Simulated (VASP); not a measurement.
Wanted: the native input for a VASP 6.6.1 run.

| Item | Value |
| --- | --- |
| Task | single point |
| Functional | PBE |
| Potentials or basis | VASP PAW PBE potentials, release 64 (Zn, O, H) |
| Cutoff | 520 eV |
| k mesh | 4 × 4 × 8 |
| Occupations | gaussian, width 0.05 eV |
| Spin | no spin polarisation |
| Dipole correction | no |
| Further INCAR settings | ALGO = Normal; EDIFF = 1e-06; NBANDS = 46 |

The structure of Zn4HO4 (a cell with a defect) lies in POSCAR:

```
Zn4HO4
1.0
    5.6098780345      0.0000000000      0.0000000000
    0.0000000000      5.6098780345      0.0000000000
    0.0000000000      0.0000000000      3.2790255992
Zn O H
4 4 1
Direct
    0.1816262562      0.1816262562      0.5000000000
    0.8183737438      0.8183737438      0.5000000000
    0.6816262562      0.3183737438      0.0000000000
    0.3183737438      0.6816262562      0.0000000000
    0.8184651117      0.1815348883      0.5000000000
    0.1815348883      0.8184651117      0.5000000000
    0.6815348883      0.6815348883      0.0000000000
    0.3184651117      0.3184651117      0.0000000000
    0.9999176225      0.3183737438      0.2500000000
```

One way to write it, as run:

INCAR

```
  PREC = Accurate
  ENCUT = 520
  EDIFF = 1E-6
  ISMEAR = 0
  SIGMA = 0.05
  LREAL = False
  LASPH = True
  NELM = 60
  ALGO = Normal
  ISIF = 2
  LWAVE = False
  LCHARG = False
  GGA = PE
  NBANDS = 46
```

KPOINTS

```
regular mesh
0
Gamma
  4 4 8
```

Potentials or basis: VASP PAW PBE potentials, release 64 (Zn, O, H).

Command:

```bash
$ cat potpaw_PBE.64/Zn/POTCAR potpaw_PBE.64/O/POTCAR potpaw_PBE.64/H/POTCAR > POTCAR
$ mpirun -np 1 vasp_std > vasp.out
```

It gave:

```
Pressure               : 7.7 GPa
Largest force          : 2.586 eV/Å
Band gap on the k mesh : zero (an odd number of electrons rules out a gap without spin polarisation)
```

Caveat: an odd number of electrons without spin polarisation forces a metal; a magnetic or distorted state may lie lower.

It took 2.5 min on 1 thread of Intel(R) Xeon(R) 6975P-C (Granite Rapids), with other jobs on the host, peak memory 0.36 GiB.
